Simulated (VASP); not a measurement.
MgSe, 2 atoms in the cell. Symmetry: F-43m, No. 216, cubic system. Conventional cell: a = 5.826 Å, b = 5.826 Å, c = 5.826 Å, α = 90.00°, β = 90.00°, γ = 90.00°. Within 3.3 Å of Mg (site symmetry -43m) lie 4 Se at 2.52 Å. Within 3.3 Å of Se (site symmetry -43m) lie 4 Mg at 2.52 Å.  This cell differs from its parent crystal: volume changed by -6%.

```yaml
Program: VASP 6.6.1
Task: single point
Functional: r2SCAN
Potentials_or_basis: VASP PAW PBE potentials, release 64 (Mg, Se)
Cutoff: 660 eV
k_mesh: 6 × 6 × 6
Occupations: gaussian, width 0.01 eV
Spin: no spin polarisation
Dipole_correction: no
Further_INCAR_settings: ALGO = Normal; EDIFF = 1e-06; NBANDS = 11
```

Potentials or basis: VASP PAW PBE potentials, release 64 (Mg, Se).

Command:

```bash
$ cat potpaw_PBE.64/Mg/POTCAR potpaw_PBE.64/Se/POTCAR > POTCAR
$ cp INCAR.step1 INCAR
$ mpirun -np 1 vasp_std > vasp.out
$ cp INCAR.step2 INCAR
$ mpirun -np 1 vasp_std > vasp.out
```

Hardware: 1 thread of AMD EPYC 9R45 96-Core Processor (Zen 5), with other jobs on the host.

Problem. Estimate the wall time of this run.

Solution. It took 49 s on 1 thread of AMD EPYC 9R45 96-Core Processor (Zen 5), with other jobs on the host, peak memory 0.19 GiB. Counts: k points 16.
